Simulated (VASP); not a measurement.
# W (P6/mmm) in VASP: single point with LDA

Aim: the single point of W with LDA.

Everything below comes from runs of VASP 6.6.1. Logs are shortened: lines on timing, memory, paths and dates and some standing lists are left out, and cuts for length are marked.

## 1. The cell of the first run

It takes space group P6/mmm (No. 191, hexagonal). The conventional cell has a = 2.806 Å, b = 2.806 Å, c = 4.484 Å, α = 90.00°, β = 90.00°, γ = 120.00°. W (site symmetry 6/mmm) has 6 W at 2.81 Å within 3.7 Å.

## 2. Single point, LDA

Contents of INCAR:

```
  ALGO = Normal
  EDIFF = 1E-6
  ENCUT = 500
  GGA = CA
  GGA_COMPAT = False
  ISIF = 2
  ISMEAR = -1
  LASPH = True
  LCHARG = True
  LELF = True
  LREAL = False
  LVHAR = True
  LWAVE = False
  NBANDS = 13
  NELM = 120
  PREC = Accurate
  SIGMA = 0.15
```

Contents of KPOINTS:

```
k-points
0
Gamma
  9 9 5
```

Contents of POSCAR:

```
W
1.0
    2.8060800000      0.0000000000      0.0000000000
   -1.4030400000      2.4301360000      0.0000000000
    0.0000000000      0.0000000000      4.4839460000
W
1
Direct
    0.6666666667      0.3333333333      0.0000000000
```

Potentials or basis: VASP PAW LDA potentials, release 64 (W_sv).

The run is started by

```
cat potpaw_LDA.64/W_sv/POTCAR > POTCAR
mpirun -np 1 vasp_std > vasp.out
```

OUTCAR:

```text
EDIFF = 1E-6
   ENCUT = 500
   GGA = CA
   ISIF = 2
   ISMEAR = -1
   LASPH = True
   LREAL = False
   NELM = 120
   PREC = Accurate

 ion  position               nearest neighbor table
   1  0.667  0.333  0.000-

  LATTYP: Found a hexagonal cell.
 ALAT       =     2.8060800000
 C/A-ratio  =     1.5979394743

  Lattice vectors:

 A1 = (   2.8060800000,   0.0000000000,   0.0000000000)
 A2 = (  -1.4030400000,   2.4301360000,   0.0000000000)
 A3 = (   0.0000000000,   0.0000000000,   4.4839460000)

Analysis of symmetry for initial positions (statically):
=====================================================================
 Subroutine PRICEL returns:
 Original cell was already a primitive cell.

 Routine SETGRP: Setting up the symmetry group for a
 hexagonal supercell.

 Subroutine GETGRP returns: Found 24 space group operations
 (whereof 12 operations were pure point group operations)
 out of a pool of 24 trial point group operations.

The static configuration has the point symmetry D_3h.
 The point group associated with its full space group is D_6h.

Analysis of symmetry for dynamics (positions and initial velocities):
=====================================================================
 Subroutine PRICEL returns:
 Original cell was already a primitive cell.

 Routine SETGRP: Setting up the symmetry group for a
 hexagonal supercell.

 Subroutine GETGRP returns: Found 24 space group operations
 (whereof 12 operations were pure point group operations)
 out of a pool of 24 trial point group operations.

The dynamic configuration has the point symmetry D_3h.
 The point group associated with its full space group is D_6h.

 Subroutine INISYM returns: Found 24 space group operations
 (whereof 12 operations are pure point group operations),
 and found     1 'primitive' translations

----------------------------------------------------------------------------------------

                                     Primitive cell

  volume of cell :      30.5767

  direct lattice vectors                    reciprocal lattice vectors
     2.806080000  0.000000000  0.000000000     0.356369027  0.205749802  0.000000000
    -1.403040000  2.430136000  0.000000000     0.000000000  0.411499603  0.000000000
[... 86 lines left out ...]
   NSW    =      0    number of steps for IOM
   IBRION =     -1    ionic relax: 0-MD 1-quasi-New 2-CG
   NFREE  =      0    steps in history (QN), initial steepest desc. (CG)
   ISIF   =      2    stress and relaxation
   ISYM   =      2    0-nonsym 1-usesym 2-fastsym
   POTIM  = 0.5000    time-step for ionic-motion
   TEBEG  =    0.0;   TEEND  =   0.0 temperature during run
   PSTRESS=    0.0 pullay stress
   NELECT =      14.0000    total number of electrons
   NUPDOWN=      -1.0000    fix difference up-down
   EMIN   =  10.00;   EMAX   =-10.00  energy-range for DOS
   EFERMI =   0.00;   METHOD = LEGACY
   ISMEAR =    -1;   SIGMA  =   0.15  broadening in eV -4-tet -1-fermi 0-gaus
   EFERMI_NEDOS =   21; number of points for ismear=-14 and -15
   IALGO  =     38    algorithm
   IMIX   =      4    mixing-type and parameters
     AMIX     =   0.40;   BMIX     =  1.00
     AMIX_MAG =   1.60;   BMIX_MAG =  1.00
  volume/ion in A,a.u.               =      30.58       206.34
  Fermi-wavevector in a.u.,A,eV,Ry     =   1.261790  2.384438 21.662036  1.592115
  Thomas-Fermi vector in A             =   2.395231
   LORBIT       =      0    0 simple, 1 ext, 2 COOP (PROOUT), +10 PAW based schemes
   GGA     = CA    functional components
   LHFCALC =     F    Hartree Fock is set to
   AEXX    =    0.0000 exact exchange contribution
   IVDW    =     0    specifies the selected vdW correction
   LEPSILON=     F    determine dielectric tensor
   LRPA    =     F    only Hartree local field effects (RPA)
 non-spin polarized calculation
  energy-cutoff  :      500.00
  volume of cell :       30.58
 maximum number of plane-waves:       786
   NGX = 11   NGY = 11   NGZ = 17

 number of electron      13.9999999 magnetization

 Free energy of the ion-electron system (eV)
  ---------------------------------------------------
  ext. energy  EPLUGINS =         0.00000000
  ---------------------------------------------------
  free energy    TOTEN  =       -10.86192118 eV

  energy without entropy =      -10.69929697  energy(sigma->0) =      -10.78060908

 E-fermi :   3.5358     XC(G=0):  -9.9572

 val. band max:        3.5257868293   @ k =   0.4444   0.0000   0.0000
 cond. band min:       3.5469175640   @ k =   0.3333   0.2222   0.4000
 fundamental gap:      0.0211307346
 Fermi energy:         3.5358371538

 k-point     1 :       0.0000    0.0000    0.0000
  band No.  band energies     occupation
      1     -70.2344      2.00000
      2     -34.8841      2.00000
      3     -33.9771      2.00000
      4     -33.9771      2.00000
      5      -3.0708      2.00000
      6       1.2443      2.00000
      7       3.4163      1.37870
      8       3.4163      1.37868
      9       6.5135      0.00000
     10       6.5135      0.00000
     11       6.6356      0.00000
     12      12.6255      0.00000
     13      17.9097      0.00000
[... 354 lines left out ...]
  band No.  band energies     occupation
      1     -70.1371      2.00000
      2     -34.7264      2.00000
      3     -34.6802      2.00000
      4     -34.6802      2.00000
      5       2.4965      1.99804
      6       2.4965      1.99804
      7       2.6864      1.99308
      8       2.6864      1.99308
      9       4.3732      0.00750
     10      10.5577      0.00000
     11      12.3256      0.00000
     12      12.3256      0.00000
     13      14.1402      0.00000

 [... further k-points ...]

------------------------ aborting loop because EDIFF is reached ----------------------------------------

  FORCE on cell =-STRESS in cart. coord.  units (eV):
  Direction    XX          YY          ZZ          XY          YZ          ZX
  --------------------------------------------------------------------------------------
  -------------------------------------------------------------------------------------
  Total       -5.5320081     -5.5320056     -1.6423004      0.0000000     -0.0000000      0.0000000
  in kB     -289.8694138   -289.8692790    -86.0542208      0.0000000     -0.0000000      0.0000000
  external PRESSURE =    -221.9309712 kB  Pullay stress =       0.0000000 kB

 VOLUME and BASIS-vectors are now :
 -----------------------------------------------------------------------------
  energy-cutoff  :      500.00
  volume of cell :       30.58
      direct lattice vectors                 reciprocal lattice vectors
     2.806080000  0.000000000  0.000000000     0.356369027  0.205749802  0.000000000
    -1.403040000  2.430136000  0.000000000     0.000000000  0.411499603  0.000000000
     0.000000000  0.000000000  4.483946000     0.000000000  0.000000000  0.223017851

 POSITION                                       TOTAL-FORCE (eV/Angst)
 -----------------------------------------------------------------------------------
      1.40304      0.81005      0.00000         0.000000      0.000000      0.000000
 -----------------------------------------------------------------------------------
    total drift:                               -0.000000      0.000000      0.000000

  FREE ENERGIE OF THE ION-ELECTRON SYSTEM (eV)
  ---------------------------------------------------
  free  energy   TOTEN  =       -10.8619211770 eV

  energy  without entropy=      -10.6992969735  energy(sigma->0) =      -10.78060908
```

OSZICAR:

```text
N       E                     dE             d eps       ncg     rms          rms(c)
DAV:   1     0.104302291426E+03    0.10430E+03   -0.88776E+03   944   0.107E+03
DAV:   2    -0.960548350382E+01   -0.11391E+03   -0.11056E+03  1071   0.306E+02
DAV:   3    -0.117623160651E+02   -0.21568E+01   -0.21329E+01  1106   0.442E+01
DAV:   4    -0.117818219216E+02   -0.19506E-01   -0.19504E-01  1001   0.471E+00
DAV:   5    -0.117821949975E+02   -0.37308E-03   -0.37308E-03  1101   0.613E-01    0.123E+01
DAV:   6    -0.109847127894E+02    0.79748E+00   -0.87608E-01   956   0.901E+00    0.389E+00
DAV:   7    -0.108659929013E+02    0.11872E+00   -0.30074E-01  1061   0.448E+00    0.548E-01
DAV:   8    -0.108627506107E+02    0.32423E-02   -0.76139E-03  1006   0.981E-01    0.186E-01
DAV:   9    -0.108619561331E+02    0.79448E-03   -0.56759E-04  1051   0.211E-01    0.367E-02
DAV:  10    -0.108619206157E+02    0.35517E-04   -0.78758E-05  1041   0.553E-02    0.149E-02
DAV:  11    -0.108619211770E+02   -0.56125E-06   -0.36370E-06  1121   0.150E-02
   1 F= -.10861921E+02 E0= -.10780609E+02  d E =-.162624E+00
```

Run time: 14 s. Hardware: 1 thread of Intel Xeon 8259CL, shared host; peak memory 0.13 GiB.

What came out:

```
Free energy            : -10.8619 eV
Pressure               : -22.2 GPa
Band gap on the k mesh : zero (band 7 reaches 4.62 eV, above the bottom of band 8 at 2.64 eV)
```

Levels at points of the mesh, in eV from the Fermi level:
| k point | band 4 | band 5 | band 6 | band 7 | band 8 | band 9 | band 10 | band 11 |
| --- | --- | --- | --- | --- | --- | --- | --- | --- |
| (0.00, 0.00, 0.00) | -37.51 | -6.61 | -2.29 | -0.12 | -0.12 | 2.98 | 2.98 | 3.10 |

Caveat: spin-orbit coupling is left out, which moves the levels of the heavy elements.
